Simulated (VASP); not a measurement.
# CoO (R-3m) in VASP: notebook

CoO is run at these levels: LDA; tasks: single point.

All numbers are computed with VASP 6.6.1; they aren't measurements. Logs are shortened: lines on timing, memory, paths and dates and some standing lists are left out, and cuts for length are marked.

## Step 1: The cell of the first run

Symmetry: R-3m, No. 166, trigonal system. The conventional cell has a = 3.011 Å, b = 3.011 Å, c = 7.320 Å, α = 90.00°, β = 90.00°, γ = 120.00°. Within 2.8 Å of Co (site symmetry -3m) lie 6 O at 2.12 Å. O (site symmetry -3m) has 6 Co at 2.12 Å within 2.8 Å.

## Step 2: Single point, LDA, collinear spin, ferromagnetic start

INCAR reads:

```
SYSTEM = CoO
PREC = Accurate
ENCUT = 600
EDIFF = 1E-6
ISMEAR = -1
SIGMA = 0.05
LREAL = .False.
LASPH = .True.
NELM = 200
ALGO = Normal
ISIF = 2
LWAVE = .False.
LCHARG = .False.
ISPIN = 2
MAGMOM = 2.5 0
LORBIT = 11
LMAXMIX = 4
GGA = CA
NBANDS = 18
GGA_COMPAT = .False.
```

KPOINTS reads:

```
regular mesh
0
Gamma
  11 11 11
  0 0 0
```

POSCAR reads:

```
CoO
1.0
    1.5054695400      0.8691832500      2.4399269100
   -1.5054695400      0.8691832500      2.4399269100
    0.0000000000     -1.7383664900      2.4399269100
Co O
1 1
Direct
    0.0000000000      0.0000000000      0.0000000000
    0.5000000000      0.5000000000      0.5000000000
```

Potentials or basis: VASP PAW LDA potentials, release 64 (Co, O).

On the command line:

```sh
cat potpaw_LDA.64/Co/POTCAR potpaw_LDA.64/O/POTCAR > POTCAR
mpirun -np 1 vasp_std > vasp.out
```

OUTCAR:

```text
SYSTEM = CoO
   PREC = Accurate
   ENCUT = 600
   EDIFF = 1E-6
   ISMEAR = -1
   LREAL = .False.
   LASPH = .True.
   NELM = 200
   ISIF = 2
   ISPIN = 2
   LORBIT = 11
   GGA = CA

 ion  position               nearest neighbor table
   1  0.000  0.000  0.000-   2 2.12   2 2.12   2 2.12   2 2.12   2 2.12   2 2.12
   2  0.500  0.500  0.500-   1 2.12   1 2.12   1 2.12   1 2.12   1 2.12   1 2.12

  LATTYP: Found a trigonal (rhomboedric) cell.
 ALAT       =     2.9958573697
 COS(alpha) =     0.4949531381

  Lattice vectors:

 A1 = (   1.5054695400,   0.8691832500,   2.4399269100)
 A2 = (  -1.5054695400,   0.8691832500,   2.4399269100)
 A3 = (   0.0000000000,  -1.7383664900,   2.4399269100)

Analysis of symmetry for initial positions (statically):
=====================================================================
 Subroutine PRICEL returns:
 Original cell was already a primitive cell.

 Routine SETGRP: Setting up the symmetry group for a
 trigonal (rhombohedral) supercell.

 Subroutine GETGRP returns: Found 12 space group operations
 (whereof 12 operations were pure point group operations)
 out of a pool of 12 trial point group operations.

The static configuration has the point symmetry D_3d.

Analysis of symmetry for dynamics (positions and initial velocities):
=====================================================================
 Subroutine PRICEL returns:
 Original cell was already a primitive cell.

 Routine SETGRP: Setting up the symmetry group for a
 trigonal (rhombohedral) supercell.

 Subroutine GETGRP returns: Found 12 space group operations
 (whereof 12 operations were pure point group operations)
 out of a pool of 12 trial point group operations.

The dynamic configuration has the point symmetry D_3d.

Analysis of structural, dynamic, and magnetic symmetry:
=====================================================================
 Subroutine PRICEL returns:
 Original cell was already a primitive cell.

 Routine SETGRP: Setting up the symmetry group for a
 trigonal (rhombohedral) supercell.

 Subroutine GETGRP returns: Found 12 space group operations
 (whereof 12 operations were pure point group operations)
 out of a pool of 12 trial point group operations.

The overall configuration has the point symmetry D_3d.

 Subroutine INISYM returns: Found 12 space group operations
 (whereof 12 operations are pure point group operations),
 and found     1 'primitive' translations

[... 115 lines left out ...]
  volume/ion in A,a.u.               =       9.58        64.64
  Fermi-wavevector in a.u.,A,eV,Ry     =   1.508927  2.851458 30.978555  2.276860
  Thomas-Fermi vector in A             =   2.619316
   LORBIT       =     11    0 simple, 1 ext, 2 COOP (PROOUT), +10 PAW based schemes
   GGA     = CA    functional components
   LHFCALC =     F    Hartree Fock is set to
   AEXX    =    0.0000 exact exchange contribution
   IVDW    =     0    specifies the selected vdW correction
   LEPSILON=     F    determine dielectric tensor
   LRPA    =     F    only Hartree local field effects (RPA)
 spin polarized calculation
  energy-cutoff  :      600.00
  volume of cell :       19.16
 maximum number of plane-waves:       651
   NGX = 11   NGY = 11   NGZ = 11

 number of electron      15.0000005 magnetization       2.7088701

 Free energy of the ion-electron system (eV)
  ---------------------------------------------------
  ext. energy  EPLUGINS =         0.00000000
  ---------------------------------------------------
  free energy    TOTEN  =       -14.68329192 eV

  energy without entropy =      -14.64704902  energy(sigma->0) =      -14.66517047

 E-fermi :   7.7559     XC(G=0): -12.9371

 val. band max:        7.7552289408   @ k =  -0.4545  -0.4545   0.2727
 cond. band min:       7.7576166842   @ k =   0.4545   0.2727   0.1818
 fundamental gap:      0.0023877434
 Fermi energy:         7.7559320030

 spin component 1

 k-point     1 :       0.0000    0.0000    0.0000
  band No.  band energies     occupation
      1     -12.3899      1.00000
      2       4.4102      1.00000
      3       4.4102      1.00000
      4       4.4593      1.00000
      5       4.7930      1.00000
      6       4.7930      1.00000
[... 493 lines left out ...]
     17      35.3776      0.00000
     18      37.1877      0.00000

 [... further k-points ...]

 spin component 2

 k-point     1 :       0.0000    0.0000    0.0000
  band No.  band energies     occupation
      1     -11.9172      1.00000
      2       4.9392      1.00000
      3       4.9392      1.00000
      4       4.9929      1.00000
      5       6.6300      1.00000
      6       6.6300      1.00000
[... 493 lines left out ...]
     17      35.9244      0.00000
     18      37.7472      0.00000

 [... further k-points ...]

------------------------ aborting loop because EDIFF is reached ----------------------------------------

  FORCE on cell =-STRESS in cart. coord.  units (eV):
  Direction    XX          YY          ZZ          XY          YZ          ZX
  --------------------------------------------------------------------------------------
  -------------------------------------------------------------------------------------
  Total       -2.3367862     -2.3367862     -2.3582657      0.0000000     -0.0000000      0.0000000
  in kB     -195.4421257   -195.4421268   -197.2386101      0.0000000     -0.0000003      0.0000000
  external PRESSURE =    -196.0409542 kB  Pullay stress =       0.0000000 kB

 VOLUME and BASIS-vectors are now :
 -----------------------------------------------------------------------------
  energy-cutoff  :      600.00
  volume of cell :       19.16
      direct lattice vectors                 reciprocal lattice vectors
     1.505469540  0.869183250  2.439926910     0.332122296  0.191750896  0.136616114
    -1.505469540  0.869183250  2.439926910    -0.332122296  0.191750896  0.136616114
     0.000000000 -1.738366490  2.439926910     0.000000000 -0.383501793  0.136616115

 POSITION                                       TOTAL-FORCE (eV/Angst)
 -----------------------------------------------------------------------------------
      0.00000      0.00000      0.00000         0.000000      0.000000     -0.000000
      0.00000      0.00000      3.65989         0.000000     -0.000000      0.000000
 -----------------------------------------------------------------------------------
    total drift:                               -0.000000      0.000000     -0.000000

  FREE ENERGIE OF THE ION-ELECTRON SYSTEM (eV)
  ---------------------------------------------------
  free  energy   TOTEN  =       -14.6832919193 eV

  energy  without entropy=      -14.6470490227  energy(sigma->0) =      -14.66517047

 total charge

# of ion       s       p       d       tot
------------------------------------------
    1        0.298   0.363   7.194   7.856
    2        1.543   3.384   0.000   4.927
--------------------------------------------------
tot          1.841   3.748   7.194  12.783

 magnetization (x)

# of ion       s       p       d       tot
------------------------------------------
    1        0.019   0.017   2.332   2.369
    2        0.028   0.254   0.000   0.282
--------------------------------------------------
tot          0.047   0.271   2.332   2.651
```

It took 90 s on 1 thread of Intel Xeon 8481C, shared host; peak memory 0.21 GiB.

Results:

```
Free energy                                           : -14.6833 eV
Pressure                                              : -19.6 GPa
Net moment                                            : 2.71 μB per cell
Site moments                                          : Co +2.37; O +0.28 μB
Valence electrons inside the program's atomic spheres : Co 7.86; O 4.93
```

Stress tensor (GPa, compression positive):
```
-19.54   0.00   0.00
  0.00 -19.54   0.00
  0.00   0.00 -19.72
```

Levels at points of the mesh, in eV from the Fermi level:
Spin up:
```
           k point  band 6  band 7  band 8  band 9  band 10  band 11  band 12  band 13
(0.00, 0.00, 0.00)   -2.96   -2.93   -2.93   -2.93     1.00    16.65    17.96    17.96
```
Spin down:
```
           k point  band 4  band 5  band 6  band 7  band 8  band 9
(0.00, 0.00, 0.00)   -2.76   -1.13   -1.13   -1.09   -0.46   -0.46
```

Caveat: the cell stands under tension; a cell with one magnetic atom can't hold antiferromagnetic order, which such compounds often take; semilocal functionals often make such compounds metallic where correlation or magnetic order opens a gap, which also shifts bond lengths. With open d or f shells a metallic result of LDA can be an artefact of self-interaction; +U or a hybrid may open a gap.

## Step 3: Single point, LDA, collinear spin, ferromagnetic start

INCAR reads:

```
PREC = Accurate
ENCUT = 600
EDIFF = 1E-6
ISMEAR = -1
SIGMA = 0.05
LREAL = False
LASPH = True
NELM = 200
ALGO = Normal
ISIF = 2
LWAVE = False
LCHARG = False
ISPIN = 2
MAGMOM = 2.5 0
LORBIT = 11
LMAXMIX = 4
GGA = CA
NBANDS = 18
GGA_COMPAT = False
```

KPOINTS reads:

```
Automatic mesh
0
Gamma
  11 11 11
```

POSCAR is that of step 2.

Potentials or basis: VASP PAW LDA potentials, release 64 (Co, O).

On the command line:

```sh
cat potpaw_LDA.64/Co/POTCAR potpaw_LDA.64/O/POTCAR > POTCAR
mpirun -np 1 vasp_std > vasp.out
```

Wall time 94 s (1 thread of Intel Xeon 8481C, shared host); peak memory 0.21 GiB.

The run converged. Its results:

```
Free energy                                           : -14.6833 eV
Pressure                                              : -19.6 GPa
Net moment                                            : 2.71 μB per cell
Site moments                                          : Co +2.37; O +0.28 μB
Valence electrons inside the program's atomic spheres : Co 7.86; O 4.93
```

Stress tensor (GPa, compression positive):
```
-19.54   0.00   0.00
  0.00 -19.54   0.00
  0.00   0.00 -19.72
```

Levels at points of the mesh, in eV from the Fermi level:
Spin up:
| k point | band 6 | band 7 | band 8 | band 9 | band 10 | band 11 | band 12 | band 13 |
| --- | --- | --- | --- | --- | --- | --- | --- | --- |
| (0.00, 0.00, 0.00) | -2.96 | -2.93 | -2.93 | -2.93 | 1.00 | 16.65 | 17.96 | 17.96 |
Spin down:
| k point | band 3 | band 4 | band 5 | band 6 | band 7 | band 8 | band 9 | band 10 |
| --- | --- | --- | --- | --- | --- | --- | --- | --- |
| (0.00, 0.00, 0.00) | -2.82 | -2.76 | -1.13 | -1.13 | -1.09 | -0.46 | -0.46 | 1.51 |

Caveat: the cell stands under tension; a cell with one magnetic atom can't hold antiferromagnetic order, which such compounds often take; semilocal functionals often make such compounds metallic where correlation or magnetic order opens a gap, which also shifts bond lengths. With open d or f shells a metallic result of LDA can be an artefact of self-interaction; +U or a hybrid may open a gap.
